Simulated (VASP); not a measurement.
# MnO2 (C2/m) in VASP: single point with LDA+U

Aim: the single point of MnO2 with LDA+U.

All numbers are computed with VASP 6.6.1; they aren't measurements. Logs are shortened: lines on timing, memory, paths and dates and some standing lists are left out, and cuts for length are marked.

## (1) The cell of the first run

It takes space group C2/m (No. 12, monoclinic). Conventional cell: a = 4.861 Å, b = 2.980 Å, c = 3.427 Å, α = 90.00°, β = 90.04°, γ = 90.00°. Mn (site symmetry 2/m) has 6 O at 1.81 to 2.01 Å within 2.4 Å. Within 2.4 Å of O (site symmetry m) lie 3 Mn at 1.81 to 2.01 Å and 3 O at 2.16 to 2.33 Å.

## (2) Single point, LDA+U

The input, INCAR:

```
SYSTEM = MnO2
  PREC = Accurate
  ENCUT = 520
  EDIFF = 1E-7
  ISMEAR = 0
  SIGMA = 0.05
  LREAL = .False.
  LASPH = .True.
  NELM = 150
  ALGO = Normal
  ISIF = 2
  LWAVE = .False.
  LCHARG = .True.
  LMAXMIX = 4
  LDAU = .True.
  LDAUTYPE = 2
  LDAUL = 2 -1
  LDAUU = 2 0
  LDAUJ = 0 0
  LDAUPRINT = 1
  GGA = CA
  LELF = .True.
  LVHAR = .True.
  NBANDS = 20
```

The input, KPOINTS:

```
Automatic mesh
0
Gamma
  7 7 6
  0 0 0
```

The input, POSCAR:

```
MnO2
1.0
    2.4302502300     -1.4897917300      0.0000000000
    2.4302502300      1.4897917300      0.0000000000
   -0.0023926100      0.0000000000      3.4271624400
Mn O
1 2
Direct
    0.0000000000      0.0000000000      0.0000000000
    0.6879000000      0.6879000000      0.2889000000
    0.3121000000      0.3121000000      0.7111000000
```

Potentials or basis: VASP PAW LDA potentials, release 64 (Mn_pv, O).

The run is started by

```
$ cat potpaw_LDA.64/Mn_pv/POTCAR potpaw_LDA.64/O/POTCAR > POTCAR
$ mpirun -np 1 vasp_std > vasp.out
```

OUTCAR:

```text
SYSTEM = MnO2
   PREC = Accurate
   ENCUT = 520
   EDIFF = 1E-7
   ISMEAR = 0
   LREAL = .False.
   LASPH = .True.
   NELM = 150
   ISIF = 2
   GGA = CA

 ion  position               nearest neighbor table
   1  0.000  0.000  0.000-   2 1.81   3 1.81   2 2.01   2 2.01   3 2.01   3 2.01
   2  0.688  0.688  0.289-   1 1.81   1 2.01   1 2.01
   3  0.312  0.312  0.711-   1 1.81   1 2.01   1 2.01

  LATTYP: Found a base centered monoclinic cell.
 ALAT       =     4.8605004600
 B/A-ratio  =     0.6130198905
 C/A-ratio  =     0.7051050202
 COS(beta)  =    -0.0006981313

  Lattice vectors:

 A1 = (   2.4302502300,  -1.4897917300,   0.0000000000)
 A2 = (   2.4302502300,   1.4897917300,   0.0000000000)
 A3 = (  -0.0023926100,   0.0000000000,   3.4271624400)

Analysis of symmetry for initial positions (statically):
=====================================================================
 Subroutine PRICEL returns:
 Original cell was already a primitive cell.

 Routine SETGRP: Setting up the symmetry group for a
 base centered monoclinic supercell.

 Subroutine GETGRP returns: Found  4 space group operations
 (whereof  4 operations were pure point group operations)
 out of a pool of  4 trial point group operations.

The static configuration has the point symmetry C_2h.

Analysis of symmetry for dynamics (positions and initial velocities):
=====================================================================
 Subroutine PRICEL returns:
 Original cell was already a primitive cell.

 Routine SETGRP: Setting up the symmetry group for a
 base centered monoclinic supercell.

 Subroutine GETGRP returns: Found  4 space group operations
 (whereof  4 operations were pure point group operations)
 out of a pool of  4 trial point group operations.

The dynamic configuration has the point symmetry C_2h.

 Subroutine INISYM returns: Found  4 space group operations
 (whereof  4 operations are pure point group operations),
 and found     1 'primitive' translations

----------------------------------------------------------------------------------------

                                     Primitive cell

  volume of cell :      24.8165

  direct lattice vectors                    reciprocal lattice vectors
     2.430250230 -1.489791730  0.000000000     0.205740131 -0.335617382  0.000143634
     2.430250230  1.489791730  0.000000000     0.205740131  0.335617382  0.000143634
    -0.002392610  0.000000000  3.427162440     0.000000000  0.000000000  0.291786578

  length of vectors
     2.850543032  2.850543032  3.427163275     0.393659814  0.393659814  0.291786578

  position of ions in fractional coordinates (direct lattice)
     0.000000000  0.000000000  0.000000000
     0.687900000  0.687900000  0.288900000
     0.312100000  0.312100000  0.711100000

  ion indices of the primitive-cell ions
   primitive index   ion index
                 1           1
                 2           2
                 3           3

----------------------------------------------------------------------------------------

 KPOINTS: Automatic mesh

Automatic generation of k-mesh.
 Grid dimensions read from file:
 generate k-points for:    7    7    6

 Generating k-lattice:

  Cartesian coordinates                     Fractional coordinates (reciprocal lattice)
     0.029391447 -0.047945340  0.000020519     0.142857143  0.000000000  0.000000000
     0.029391447  0.047945340  0.000020519     0.000000000  0.142857143  0.000000000
     0.000000000  0.000000000  0.048631096     0.000000000  0.000000000  0.166666667

  Length of vectors
     0.056237116  0.056237116  0.048631096

  Shift w.r.t. Gamma in fractional coordinates (k-lattice)
     0.000000000  0.000000000  0.000000000

[... 39 lines left out ...]
   NGXF,Y,Z  is equivalent  to a cutoff of  27.99, 27.99, 27.16 a.u.
 SYSTEM =  MnO2
   PREC   = accura    normal or accurate (medium, high low for compatibility)
   ISTART =      0    job   : 0-new  1-cont  2-samecut
   ICHARG =      2    charge: 1-file 2-atom 10-const
   ISPIN  =      1    spin polarized calculation?
   LNONCOLLINEAR =      F non collinear calculations
   LSORBIT =      F    spin-orbit coupling
   LASPH  =      T    aspherical Exc in radial PAW
   ENCUT  =  520.0 eV  38.22 Ry    6.18 a.u.   5.30  5.30  6.37*2*pi/ulx,y,z
   NELM   =    150;   NELMIN=  2; NELMDL= -5     # of ELM steps
   EDIFF  = 0.1E-06   stopping-criterion for ELM
   LREAL  =      F    real-space projection
   EDIFFG = 0.1E-05   stopping-criterion for IOM
   NSW    =      0    number of steps for IOM
   IBRION =     -1    ionic relax: 0-MD 1-quasi-New 2-CG
   NFREE  =      0    steps in history (QN), initial steepest desc. (CG)
   ISIF   =      2    stress and relaxation
   ISYM   =      2    0-nonsym 1-usesym 2-fastsym
   POTIM  = 0.5000    time-step for ionic-motion
   TEBEG  =    0.0;   TEEND  =   0.0 temperature during run
   PSTRESS=    0.0 pullay stress
   NELECT =      25.0000    total number of electrons
   NUPDOWN=      -1.0000    fix difference up-down
   EMIN   =  10.00;   EMAX   =-10.00  energy-range for DOS
   EFERMI =   0.00;   METHOD = LEGACY
   ISMEAR =     0;   SIGMA  =   0.05  broadening in eV -4-tet -1-fermi 0-gaus
   EFERMI_NEDOS =   21; number of points for ismear=-14 and -15
   IALGO  =     38    algorithm
   IMIX   =      4    mixing-type and parameters
     AMIX     =   0.40;   BMIX     =  1.00
     AMIX_MAG =   1.60;   BMIX_MAG =  1.00
  volume/ion in A,a.u.               =       8.27        55.82
  Fermi-wavevector in a.u.,A,eV,Ry     =   1.641123  3.101272 36.644356  2.693284
  Thomas-Fermi vector in A             =   2.731646
   LORBIT       =      0    0 simple, 1 ext, 2 COOP (PROOUT), +10 PAW based schemes
 LDA+U is selected, type is set to LDAUTYPE =  2
   angular momentum for each species LDAUL =     2   -1
   U (eV)           for each species LDAUU =   2.0  0.0
   J (eV)           for each species LDAUJ =   0.0  0.0
   GGA     = CA    functional components
   LHFCALC =     F    Hartree Fock is set to
   AEXX    =    0.0000 exact exchange contribution
   IVDW    =     0    specifies the selected vdW correction
   LEPSILON=     F    determine dielectric tensor
   LRPA    =     F    only Hartree local field effects (RPA)
 non-spin polarized calculation
 Gauss-broadening in eV      SIGMA  =   0.05
  energy-cutoff  :      520.00
  volume of cell :       24.82
 maximum number of plane-waves:       689
 NGX is ok and might be reduce to    24
   NGX = 11   NGY = 11   NGZ = 13

atom =   1  type =  1  l = 2

 onsite density matrix

spin component  1

  0.4010 -0.0848  0.0000  0.0000  0.0000
 -0.0848  0.4767  0.0000  0.0000  0.0000
  0.0000  0.0000  0.5170  0.0974  0.0939
  0.0000  0.0000  0.0974  0.5461  0.1303
  0.0000  0.0000  0.0939  0.1303  0.6127

spin component  2

  0.4010 -0.0848  0.0000  0.0000  0.0000
 -0.0848  0.4767  0.0000  0.0000  0.0000
  0.0000  0.0000  0.5170  0.0974  0.0939
  0.0000  0.0000  0.0974  0.5461  0.1303
  0.0000  0.0000  0.0939  0.1303  0.6127

 occupancies and eigenvectors

  o =  0.3460  v = -0.8388 -0.5444  0.0000  0.0000  0.0000  0.0000  0.0000  0.0000  0.0000  0.0000      0.0000  0.0000  0.0000  0.0000  0.0000  0.0000  0.0000  0.0000  0.0000  0.0000
  o =  0.3460  v =  0.0000  0.0000  0.0000  0.0000  0.0000 -0.8388 -0.5444  0.0000  0.0000  0.0000      0.0000  0.0000  0.0000  0.0000  0.0000  0.0000  0.0000  0.0000  0.0000  0.0000
  o =  0.4295  v =  0.0000  0.0000 -0.5964  0.7661 -0.2395  0.0000  0.0000  0.0000  0.0000  0.0000      0.0000  0.0000  0.0000  0.0000  0.0000  0.0000  0.0000  0.0000  0.0000  0.0000
  o =  0.4295  v =  0.0000  0.0000  0.0000  0.0000  0.0000  0.0000  0.0000 -0.5964  0.7661 -0.2395      0.0000  0.0000  0.0000  0.0000  0.0000  0.0000  0.0000  0.0000  0.0000  0.0000
  o =  0.4644  v =  0.0000  0.0000  0.0000  0.0000  0.0000  0.0000  0.0000  0.6631  0.3021 -0.6849      0.0000  0.0000  0.0000  0.0000  0.0000  0.0000  0.0000  0.0000  0.0000  0.0000
  o =  0.4644  v =  0.0000  0.0000  0.6631  0.3021 -0.6849  0.0000  0.0000  0.0000  0.0000  0.0000      0.0000  0.0000  0.0000  0.0000  0.0000  0.0000  0.0000  0.0000  0.0000  0.0000
  o =  0.5317  v = -0.5444  0.8388  0.0000  0.0000  0.0000  0.0000  0.0000  0.0000  0.0000  0.0000      0.0000  0.0000  0.0000  0.0000  0.0000  0.0000  0.0000  0.0000  0.0000  0.0000
  o =  0.5317  v =  0.0000  0.0000  0.0000  0.0000  0.0000 -0.5444  0.8388  0.0000  0.0000  0.0000      0.0000  0.0000  0.0000  0.0000  0.0000  0.0000  0.0000  0.0000  0.0000  0.0000
  o =  0.7819  v =  0.0000  0.0000 -0.4524 -0.5673 -0.6881  0.0000  0.0000  0.0000  0.0000  0.0000      0.0000  0.0000  0.0000  0.0000  0.0000  0.0000  0.0000  0.0000  0.0000  0.0000
  o =  0.7819  v =  0.0000  0.0000  0.0000  0.0000  0.0000  0.0000  0.0000 -0.4524 -0.5673 -0.6881      0.0000  0.0000  0.0000  0.0000  0.0000  0.0000  0.0000  0.0000  0.0000  0.0000

 number of electron      24.9999993 magnetization

 Free energy of the ion-electron system (eV)
  ---------------------------------------------------
  ext. energy  EPLUGINS =         0.00000000
  ---------------------------------------------------
  free energy    TOTEN  =       -21.88138047 eV

  energy without entropy =      -21.87419442  energy(sigma->0) =      -21.87778745

 E-fermi :   6.6906     XC(G=0): -13.4700

 val. band max:        6.6906195289   @ k =  -0.4286   0.4286   0.3333
 cond. band min:       6.6950841660   @ k =   0.4286   0.4286   0.5000
 fundamental gap:      0.0044646371
 Fermi energy:         6.6906484221

 k-point     1 :       0.0000    0.0000    0.0000
  band No.  band energies     occupation
      1     -42.1007      2.00000
      2     -41.2831      2.00000
      3     -41.2540      2.00000
      4     -13.9290      2.00000
      5      -9.7088      2.00000
      6      -0.4710      2.00000
[... 541 lines left out ...]
     19      23.2319      0.00000
     20      24.1115      0.00000

 [... further k-points ...]

------------------------ aborting loop because EDIFF is reached ----------------------------------------

  FORCE on cell =-STRESS in cart. coord.  units (eV):
  Direction    XX          YY          ZZ          XY          YZ          ZX
  --------------------------------------------------------------------------------------
  -------------------------------------------------------------------------------------
  Total       -4.3941473     -2.8188530      3.4322821      0.0000000      0.0000000     -0.9806742
  in kB     -283.6899521   -181.9875925    221.5911038      0.0000000      0.0000000    -63.3131742
  external PRESSURE =     -81.3621469 kB  Pullay stress =       0.0000000 kB

 VOLUME and BASIS-vectors are now :
 -----------------------------------------------------------------------------
  energy-cutoff  :      520.00
  volume of cell :       24.82
      direct lattice vectors                 reciprocal lattice vectors
     2.430250230 -1.489791730  0.000000000     0.205740131 -0.335617382  0.000143634
     2.430250230  1.489791730  0.000000000     0.205740131  0.335617382  0.000143634
    -0.002392610  0.000000000  3.427162440     0.000000000  0.000000000  0.291786578

 POSITION                                       TOTAL-FORCE (eV/Angst)
 -----------------------------------------------------------------------------------
      0.00000      0.00000      0.00000        -0.000000      0.000000      0.000000
      3.34285      0.00000      0.99011        -0.655703      0.000000     -3.138243
      1.51526      0.00000      2.43706         0.655703      0.000000      3.138243
 -----------------------------------------------------------------------------------
    total drift:                                0.000000      0.000000      0.000000

  FREE ENERGIE OF THE ION-ELECTRON SYSTEM (eV)
  ---------------------------------------------------
  free  energy   TOTEN  =       -21.8813804739 eV

  energy  without entropy=      -21.8741944188  energy(sigma->0) =      -21.87778745
```

It took 68 s on 1 thread of AMD EPYC 7R43 (Zen 3), shared host; peak memory 0.12 GiB.

What came out:

* Free energy: -21.8814 eV
* Pressure: -8.1 GPa
* Largest force: 3.206 eV/Å

Forces on the atoms (eV/Å):
```
Mn   0.000  0.000  0.000
O   -0.656  0.000 -3.138
O    0.656  0.000  3.138
```

Levels at points of the mesh, in eV from the Fermi level:
| k point | band 11 | band 12 | band 13 | band 14 | band 15 | band 16 |
| --- | --- | --- | --- | --- | --- | --- |
| (0.00, 0.00, 0.00) | -0.95 | -0.75 | -0.18 | 0.60 | 2.23 | 2.85 |
| (0.00, 0.00, 0.50) | -2.38 | -1.04 | -0.96 | 0.64 | 3.31 | 3.53 |

Eigenvalues of the final occupation matrices:
```
    site  spin  trace               eigenvalues
site 1 d     1   2.55  0.35 0.43 0.46 0.53 0.78
site 1 d     2   2.55  0.35 0.43 0.46 0.53 0.78
```

Caveat: an odd number of electrons without spin polarisation forces a metal; a magnetic or distorted state may lie lower; the run has no spin polarisation; U without spin polarisation on a metal has little footing.
